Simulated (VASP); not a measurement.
# Na (Im-3m) in VASP: further runs

Na is run at these levels: PBEsol, PBE; tasks: single point.

Everything below comes from runs of VASP 6.6.1. Logs are shortened: lines on timing, memory, paths and dates and some standing lists are left out, and cuts for length are marked.

## 1. The cell of the first run

Symmetry: Im-3m, No. 229, cubic system. The conventional cell has a = 4.430 Å, b = 4.430 Å, c = 4.430 Å, α = 90.00°, β = 90.00°, γ = 90.00°. Within 5.0 Å of Na (site symmetry m-3m) lie 14 Na at 3.84 to 4.43 Å.

## 2. Single point, PBEsol (strained)

INCAR

```
SYSTEM = Na
  PREC = Accurate
  ENCUT = 500
  EDIFF = 1E-6
  ISMEAR = 0
  SIGMA = 0.1
  LREAL = .False.
  LASPH = .True.
  NELM = 120
  ALGO = Normal
  ISIF = 2
  LWAVE = .False.
  LCHARG = .False.
  GGA = PS
  NBANDS = 10
  GGA_COMPAT = .False.
```

KPOINTS

```
Automatic mesh
0
Gamma
  12 12 12
  0 0 0
```

POSCAR

```
Na
1.0
   -2.2148838250      2.2148838250      2.2148838250
    2.2148838250     -2.2148838250      2.2148838250
    2.2148838250      2.2148838250     -2.2148838250
Na
1
Direct
    0.0000000000      0.0000000000      0.0000000000
```

Potentials or basis: VASP PAW PBE potentials, release 64 (Na_pv).

Started as:

```sh
> cat potpaw_PBE.64/Na_pv/POTCAR > POTCAR
> mpirun -np 1 vasp_std > vasp.out
```

OUTCAR:

```text
SYSTEM = Na
   PREC = Accurate
   ENCUT = 500
   EDIFF = 1E-6
   ISMEAR = 0
   LREAL = .False.
   LASPH = .True.
   NELM = 120
   ISIF = 2
   GGA = PS

 ion  position               nearest neighbor table
   1  0.000  0.000  0.000-

  LATTYP: Found a body centered cubic cell.
 ALAT       =     4.4297676500

  Lattice vectors:

 A1 = (  -2.2148838250,   2.2148838250,   2.2148838250)
 A2 = (   2.2148838250,  -2.2148838250,   2.2148838250)
 A3 = (   2.2148838250,   2.2148838250,  -2.2148838250)

Analysis of symmetry for initial positions (statically):
=====================================================================
 Subroutine PRICEL returns:
 Original cell was already a primitive cell.

 Routine SETGRP: Setting up the symmetry group for a
 body centered cubic supercell.

 Subroutine GETGRP returns: Found 48 space group operations
 (whereof 48 operations were pure point group operations)
 out of a pool of 48 trial point group operations.

The static configuration has the point symmetry O_h .

Analysis of symmetry for dynamics (positions and initial velocities):
=====================================================================
 Subroutine PRICEL returns:
 Original cell was already a primitive cell.

 Routine SETGRP: Setting up the symmetry group for a
 body centered cubic supercell.

 Subroutine GETGRP returns: Found 48 space group operations
 (whereof 48 operations were pure point group operations)
 out of a pool of 48 trial point group operations.

The dynamic configuration has the point symmetry O_h .

 Subroutine INISYM returns: Found 48 space group operations
 (whereof 48 operations are pure point group operations),
 and found     1 'primitive' translations

----------------------------------------------------------------------------------------

                                     Primitive cell

  volume of cell :      43.4623

  direct lattice vectors                    reciprocal lattice vectors
    -2.214883825  2.214883825  2.214883825     0.000000000  0.225745474  0.225745474
     2.214883825 -2.214883825  2.214883825     0.225745474  0.000000000  0.225745474
     2.214883825  2.214883825 -2.214883825     0.225745474  0.225745474  0.000000000

  length of vectors
     3.836291318  3.836291318  3.836291318     0.319252312  0.319252312  0.319252312

  position of ions in fractional coordinates (direct lattice)
     0.000000000  0.000000000  0.000000000

  ion indices of the primitive-cell ions
   primitive index   ion index
                 1           1

----------------------------------------------------------------------------------------

 KPOINTS: Automatic mesh

Automatic generation of k-mesh.
 Grid dimensions read from file:
 generate k-points for:   12   12   12

 Generating k-lattice:

  Cartesian coordinates                     Fractional coordinates (reciprocal lattice)
     0.000000000  0.018812123  0.018812123     0.083333333  0.000000000  0.000000000
     0.018812123  0.000000000  0.018812123     0.000000000  0.083333333  0.000000000
     0.018812123  0.018812123  0.000000000     0.000000000  0.000000000  0.083333333

  Length of vectors
     0.026604359  0.026604359  0.026604359

  Shift w.r.t. Gamma in fractional coordinates (k-lattice)
     0.000000000  0.000000000  0.000000000

 Subroutine IBZKPT returns following result:
 ===========================================

 Found     72 irreducible k-points:

 Following reciprocal coordinates:
            Coordinates               Weight
  0.000000  0.000000  0.000000      1.000000
  0.083333  0.000000  0.000000     12.000000
  0.166667  0.000000  0.000000     12.000000
  0.250000  0.000000  0.000000     12.000000
  0.333333  0.000000  0.000000     12.000000
  0.416667  0.000000  0.000000     12.000000
[... 16 lines left out ...]
  0.333333  0.083333  0.083333     24.000000
  0.416667  0.083333  0.083333     12.000000
 [... further k-points ...]
   k-points           NKPTS =     72   k-points in BZ     NKDIM =     72   number of bands    NBANDS=     10
   number of dos      NEDOS =    301   number of ions     NIONS =      1
   total plane-waves  NPLWV =  21952
   dimension x,y,z NGX =    28 NGY =   28 NGZ =   28
   dimension x,y,z NGXF=    56 NGYF=   56 NGZF=   56
   ions per type =               1
   NGX,Y,Z   is equivalent  to a cutoff of  12.13, 12.13, 12.13 a.u.
   NGXF,Y,Z  is equivalent  to a cutoff of  24.27, 24.27, 24.27 a.u.
 SYSTEM =  Na
   PREC   = accura    normal or accurate (medium, high low for compatibility)
   ISTART =      0    job   : 0-new  1-cont  2-samecut
   ICHARG =      2    charge: 1-file 2-atom 10-const
   ISPIN  =      1    spin polarized calculation?
   LNONCOLLINEAR =      F non collinear calculations
   LSORBIT =      F    spin-orbit coupling
   LASPH  =      T    aspherical Exc in radial PAW
   ENCUT  =  500.0 eV  36.75 Ry    6.06 a.u.   6.99  6.99  6.99*2*pi/ulx,y,z
   NELM   =    120;   NELMIN=  2; NELMDL= -5     # of ELM steps
   EDIFF  = 0.1E-05   stopping-criterion for ELM
   LREAL  =      F    real-space projection
   EDIFFG = 0.1E-04   stopping-criterion for IOM
   NSW    =      0    number of steps for IOM
   IBRION =     -1    ionic relax: 0-MD 1-quasi-New 2-CG
   NFREE  =      0    steps in history (QN), initial steepest desc. (CG)
   ISIF   =      2    stress and relaxation
   ISYM   =      2    0-nonsym 1-usesym 2-fastsym
   POTIM  = 0.5000    time-step for ionic-motion
   TEBEG  =    0.0;   TEEND  =   0.0 temperature during run
   PSTRESS=    0.0 pullay stress
   NELECT =       7.0000    total number of electrons
   NUPDOWN=      -1.0000    fix difference up-down
   EMIN   =  10.00;   EMAX   =-10.00  energy-range for DOS
   EFERMI =   0.00;   METHOD = LEGACY
   ISMEAR =     0;   SIGMA  =   0.10  broadening in eV -4-tet -1-fermi 0-gaus
   EFERMI_NEDOS =   21; number of points for ismear=-14 and -15
   IALGO  =     38    algorithm
   IMIX   =      4    mixing-type and parameters
     AMIX     =   0.40;   BMIX     =  1.00
     AMIX_MAG =   1.60;   BMIX_MAG =  1.00
  volume/ion in A,a.u.               =      43.46       293.30
  Fermi-wavevector in a.u.,A,eV,Ry     =   0.890710  1.683199 10.794388  0.793365
  Thomas-Fermi vector in A             =   2.012436
   LORBIT       =      0    0 simple, 1 ext, 2 COOP (PROOUT), +10 PAW based schemes
[... 44 lines left out ...]
  band No.  band energies     occupation
      1     -25.0362      2.00000
      2     -25.0353      2.00000
      3     -25.0348      2.00000
      4      -2.9542      2.00000
      5       9.2179      0.00000
      6       9.9803      0.00000
      7      10.1157      0.00000
      8      10.6798      0.00000
      9      10.9905      0.00000
     10      12.0410      0.00000

 k-point     3 :       0.1667    0.0000    0.0000
  band No.  band energies     occupation
      1     -25.0399      2.00000
      2     -25.0366      2.00000
      3     -25.0348      2.00000
      4      -2.6270      2.00000
      5       7.2253      0.00000
      6       9.1072      0.00000
      7       9.3940      0.00000
      8       9.8130      0.00000
      9      10.5294      0.00000
     10      12.3135      0.00000

 k-point     4 :       0.2500    0.0000    0.0000
  band No.  band energies     occupation
      1     -25.0449      2.00000
      2     -25.0383      2.00000
      3     -25.0348      2.00000
      4      -2.0855      2.00000
      5       5.3572      0.00000
      6       8.3920      0.00000
      7       8.7996      0.00000
      8       9.1363      0.00000
      9      10.0030      0.00000
     10      12.7922      0.00000

 k-point     5 :       0.3333    0.0000    0.0000
  band No.  band energies     occupation
      1     -25.0499      2.00000
      2     -25.0401      2.00000
      3     -25.0348      2.00000
      4      -1.3354      2.00000
      5       3.6553      0.00000
      6       7.8738      0.00000
      7       8.3701      0.00000
      8       8.6535      0.00000
      9       9.5569      0.00000
     10      13.3890      0.00000

 k-point     6 :       0.4167    0.0000    0.0000
  band No.  band energies     occupation
      1     -25.0535      2.00000
      2     -25.0414      2.00000
      3     -25.0347      2.00000
      4      -0.3856      1.99943
      5       2.1341      0.00000
      6       7.5611      0.00000
      7       8.1117      0.00000
      8       8.3643      0.00000
      9       9.2673      0.00000
     10      14.1175      0.00000

 k-point     7 :       0.5000    0.0000    0.0000
  band No.  band energies     occupation
      1     -25.0549      2.00000
      2     -25.0418      2.00000
      3     -25.0347      2.00000
      4       0.6058      0.00000
      5       0.9523      0.00000
      6       7.4566      0.00000
      7       8.0255      0.00000
      8       8.2680      0.00000
      9       9.1676      0.00000
     10      14.6407      0.00000

 k-point     8 :       0.0833    0.0833    0.0000
  band No.  band energies     occupation
      1     -25.0388      2.00000
      2     -25.0358      2.00000
      3     -25.0352      2.00000
      4      -2.7359      2.00000
      5       8.1188      0.00000
      6       8.4511      0.00000
      7       9.5348      0.00000
      8      10.5534      0.00000
      9      11.0263      0.00000
     10      12.1972      0.00000

 k-point     9 :       0.1667    0.0833    0.0000
  band No.  band energies     occupation
      1     -25.0430      2.00000
      2     -25.0373      2.00000
      3     -25.0353      2.00000
      4      -2.3015      2.00000
      5       6.3206      0.00000
      6       7.5489      0.00000
      7       8.8380      0.00000
      8      10.0353      0.00000
      9      11.0224      0.00000
     10      11.8689      0.00000
[... 118 lines left out ...]
 k-point    19 :       0.3333    0.3333    0.0000
  band No.  band energies     occupation
      1     -25.0487      2.00000
      2     -25.0487      2.00000
      3     -25.0374      2.00000
      4       1.7989      0.00000
      5       1.7989      0.00000
      6       2.5192      0.00000
      7       7.0365      0.00000
      8      11.4936      0.00000
      9      11.4936      0.00000
     10      12.4778      0.00000

 k-point    20 :       0.0833    0.0833    0.0833
  band No.  band energies     occupation
      1     -25.0424      2.00000
      2     -25.0358      2.00000
      3     -25.0358      2.00000
      4      -2.4098      2.00000
      5       7.2147      0.00000
      6       7.2147      0.00000
      7       8.0636      0.00000
      8      11.7264      0.00000
      9      11.7264      0.00000
     10      12.4844      0.00000

 k-point    21 :       0.1667    0.0833    0.0833
  band No.  band energies     occupation
      1     -25.0465      2.00000
      2     -25.0377      2.00000
      3     -25.0359      2.00000
      4      -1.8703      2.00000
      5       5.5025      0.00000
      6       6.5075      0.00000
      7       7.2725      0.00000
      8      11.3976      0.00000
      9      11.7184      0.00000
     10      12.9604      0.00000

 k-point    22 :       0.2500    0.0833    0.0833
  band No.  band energies     occupation
      1     -25.0501      2.00000
      2     -25.0400      2.00000
      3     -25.0360      2.00000
      4      -1.1228      2.00000
      5       3.8384      0.00000
      6       6.0017      0.00000
      7       6.7612      0.00000
      8      10.9294      0.00000
      9      11.4333      0.00000
     10      13.5668      0.00000

 k-point    23 :       0.3333    0.0833    0.0833
  band No.  band energies     occupation
      1     -25.0526      2.00000
      2     -25.0418      2.00000
      3     -25.0360      2.00000
      4      -0.1769      1.37852
      5       2.3326      0.00000
      6       5.6983      0.00000
      7       6.4578      0.00000
      8      10.6372      0.00000
      9      11.2114      0.00000
     10      14.2979      0.00000

 k-point    24 :       0.4167    0.0833    0.0833
  band No.  band energies     occupation
      1     -25.0535      2.00000
      2     -25.0425      2.00000
      3     -25.0360      2.00000
      4       0.8040      0.00000
      5       1.1642      0.00000
      6       5.5971      0.00000
      7       6.3567      0.00000
      8      10.5390      0.00000
      9      11.1320      0.00000
     10      14.8226      0.00000

 [... further k-points ...]
[... 5 lines left out ...]
  --------------------------------------------------------------------------------------
  -------------------------------------------------------------------------------------
  Total       -0.2793827     -0.2793827     -0.2793827      0.0000000      0.0000000     -0.0000000
  in kB      -10.2990514    -10.2990514    -10.2990514      0.0000000      0.0000000     -0.0000000
  external PRESSURE =     -10.2990514 kB  Pullay stress =       0.0000000 kB

 VOLUME and BASIS-vectors are now :
 -----------------------------------------------------------------------------
  energy-cutoff  :      500.00
  volume of cell :       43.46
      direct lattice vectors                 reciprocal lattice vectors
    -2.214883825  2.214883825  2.214883825     0.000000000  0.225745474  0.225745474
     2.214883825 -2.214883825  2.214883825     0.225745474  0.000000000  0.225745474
     2.214883825  2.214883825 -2.214883825     0.225745474  0.225745474  0.000000000

 POSITION                                       TOTAL-FORCE (eV/Angst)
 -----------------------------------------------------------------------------------
      0.00000      0.00000      0.00000        -0.000000      0.000000      0.000000
 -----------------------------------------------------------------------------------
    total drift:                               -0.000000     -0.000000     -0.000000

  FREE ENERGIE OF THE ION-ELECTRON SYSTEM (eV)
  ---------------------------------------------------
  free  energy   TOTEN  =        -1.3725439499 eV

  energy  without entropy=       -1.3686189188  energy(sigma->0) =       -1.37058143
```

Wall time 13 s (1 thread of Intel Xeon (Emerald Rapids), shared host); peak memory 0.16 GiB.

Results:

```
Free energy            : -1.3725 eV
Pressure               : -1.0 GPa
Band gap on the k mesh : zero (an odd number of electrons rules out a gap without spin polarisation)
```

Caveat: the cell differs from its parent crystal (strained); the PAW data sets were made with another functional, which shifts forces and pressure a little.

## 3. Single point, PBEsol (strained)

INCAR

```
SYSTEM = Na
ALGO = Normal ; EDIFF = 1E-6
ENCUT = 500 ; GGA = PS
GGA_COMPAT = .FALSE. ; ISIF = 2
ISMEAR = 0 ; LASPH = .TRUE.
LCHARG = .TRUE. ; LELF = .TRUE.
LREAL = .FALSE. ; LVHAR = .TRUE.
LWAVE = .FALSE. ; NBANDS = 10
NELM = 120 ; PREC = Accurate
SIGMA = 0.1
```

KPOINTS

```
k-points
0
G
  14 14 14
  0 0 0
```

POSCAR

```
Na
1.0
   -2.0551396250      2.0551396250      2.0551396250
    2.0551396250     -2.0551396250      2.0551396250
    2.0551396250      2.0551396250     -2.0551396250
Na
1
Direct
    0.0000000000      0.0000000000      0.0000000000
```

Potentials or basis: VASP PAW PBE potentials, release 64 (Na_pv).

Started as:

```sh
> cat potpaw_PBE.64/Na_pv/POTCAR > POTCAR
> mpirun -np 1 vasp_std > vasp.out
```

It took 24 s on 1 thread of Intel Xeon 8481C, shared host; peak memory 0.16 GiB.

Results (log left out):

| Item | Value |
| --- | --- |
| Free energy | -1.3986 eV |
| Pressure | 0.3 GPa |
| Band gap on the k mesh | zero (an odd number of electrons rules out a gap without spin polarisation) |

Levels at points of the mesh, in eV from the Fermi level:
| k point | band 1 | band 2 | band 3 | band 4 | band 5 | band 6 | band 7 | band 8 |
| --- | --- | --- | --- | --- | --- | --- | --- | --- |
| (0.00, 0.00, 0.00) | -24.71 | -24.71 | -24.71 | -3.39 | 12.19 | 12.19 | 12.19 | 13.24 |
| (0.50, 0.00, 0.00) | -24.75 | -24.72 | -24.71 | 0.79 | 1.32 | 8.50 | 9.64 | 9.67 |
| (0.50, 0.50, 0.50) | -24.74 | -24.74 | -24.74 | 4.65 | 4.65 | 5.14 | 5.14 | 5.14 |

Caveat: the cell differs from its parent crystal (strained); the PAW data sets were made with another functional, which shifts forces and pressure a little.

## 4. Single point, PBEsol (strained)

INCAR

```
SYSTEM = Na
  PREC = Accurate
  ENCUT = 500
  EDIFF = 1E-6
  ISMEAR = 0
  SIGMA = 0.1
  LREAL = .FALSE.
  LASPH = .TRUE.
  NELM = 120
  ALGO = Normal
  ISIF = 2
  LWAVE = .FALSE.
  LCHARG = .FALSE.
  GGA = PS
  NBANDS = 10
  GGA_COMPAT = .FALSE.
```

KPOINTS

```
regular mesh
0
G
  14 14 14
  0 0 0
```

POSCAR

```
Na
1.0
   -2.1367692500      2.1367692500      2.1367692500
    2.1367692500     -2.1367692500      2.1367692500
    2.1367692500      2.1367692500     -2.1367692500
Na
1
Direct
    0.0000000000      0.0000000000      0.0000000000
```

Started as:

```sh
> cat potpaw_PBE.64/Na_pv/POTCAR > POTCAR
> mpirun -np 1 vasp_std > vasp.out
```

Wall time 19 s (1 thread of Intel Xeon 8481C, shared host); peak memory 0.17 GiB.

The run converged. Its results:

```
Free energy            : -1.3960 eV
Pressure               : -0.5 GPa
Band gap on the k mesh : zero (an odd number of electrons rules out a gap without spin polarisation)
```

Levels at points of the mesh, in eV from the Fermi level:
```tsv
k point	band 1	band 2	band 3	band 4	band 5	band 6	band 7
(0.00, 0.00, 0.00)	-24.80	-24.80	-24.80	-3.15	11.43	11.43	11.43
(0.50, 0.00, 0.00)	-24.83	-24.81	-24.80	0.76	1.20	8.02	8.84
(0.50, 0.50, 0.50)	-24.82	-24.82	-24.82	4.46	4.46	4.74	4.74
```

Caveat: the cell differs from its parent crystal (strained); the PAW data sets were made with another functional, which shifts forces and pressure a little.

## 5. Single point, PBE (strained)

INCAR

```
PREC = Accurate
ENCUT = 500
EDIFF = 1E-6
ISMEAR = 0
SIGMA = 0.1
LREAL = False
LASPH = True
NELM = 120
ALGO = Normal
ISIF = 2
LWAVE = False
LCHARG = False
GGA = PE
NBANDS = 10
GGA_COMPAT = False
```

KPOINTS

```
Automatic mesh
0
Gamma
  14 14 14
```

POSCAR

```
Na
1.0
   -2.0946098250      2.0946098250      2.0946098250
    2.0946098250     -2.0946098250      2.0946098250
    2.0946098250      2.0946098250     -2.0946098250
Na
1
Direct
    0.0000000000      0.0000000000      0.0000000000
```

Started as:

```sh
> cat potpaw_PBE.64/Na_pv/POTCAR > POTCAR
> mpirun -np 1 vasp_std > vasp.out
```

Run time: 14 s. Hardware: 1 thread of Intel Xeon 8481C, shared host; peak memory 0.17 GiB.

The run converged. Its results:

```yaml
Free_energy: -1.3121 eV
Pressure: 0.0 GPa
Band_gap_on_the_k_mesh: zero (an odd number of electrons rules out a gap without spin polarisation)
```

Levels at points of the mesh, in eV from the Fermi level:
| k point | band 1 | band 2 | band 3 | band 4 | band 5 | band 6 | band 7 | band 8 |
| --- | --- | --- | --- | --- | --- | --- | --- | --- |
| (0.00, 0.00, 0.00) | -24.87 | -24.87 | -24.87 | -3.27 | 11.81 | 11.81 | 11.81 | 12.82 |
| (0.50, 0.00, 0.00) | -24.91 | -24.88 | -24.87 | 0.78 | 1.25 | 8.27 | 9.24 | 9.33 |
| (0.50, 0.50, 0.50) | -24.90 | -24.90 | -24.90 | 4.56 | 4.56 | 4.95 | 4.95 | 4.95 |

Caveat: the cell differs from its parent crystal (strained).

## 6. The runs side by side

```tsv
level	cell	k mesh	gap on the mesh (eV)	pressure (GPa)
PBEsol	a = 3.836 Å, angles 109.5°, 1 atom	12 × 12 × 12	none	-1.0
PBEsol	a = 3.560 Å, angles 109.5°, 1 atom	14 × 14 × 14	none	0.3
PBEsol	a = 3.701 Å, angles 109.5°, 1 atom	14 × 14 × 14	none	-0.5
PBE	a = 3.628 Å, angles 109.5°, 1 atom	14 × 14 × 14	none	0.0
```

Alike in all rows: task single point; potentials or basis VASP PAW PBE potentials, release 64 (Na_pv); no spin polarisation; cutoff (eV) 500; smearing gaussian 0.1 eV.

Caveats: the PAW data sets were made with another functional, which shifts forces and pressure a little (at least some runs).

Total energies depend on the potentials used, so only differences within one code and one set of settings carry meaning.
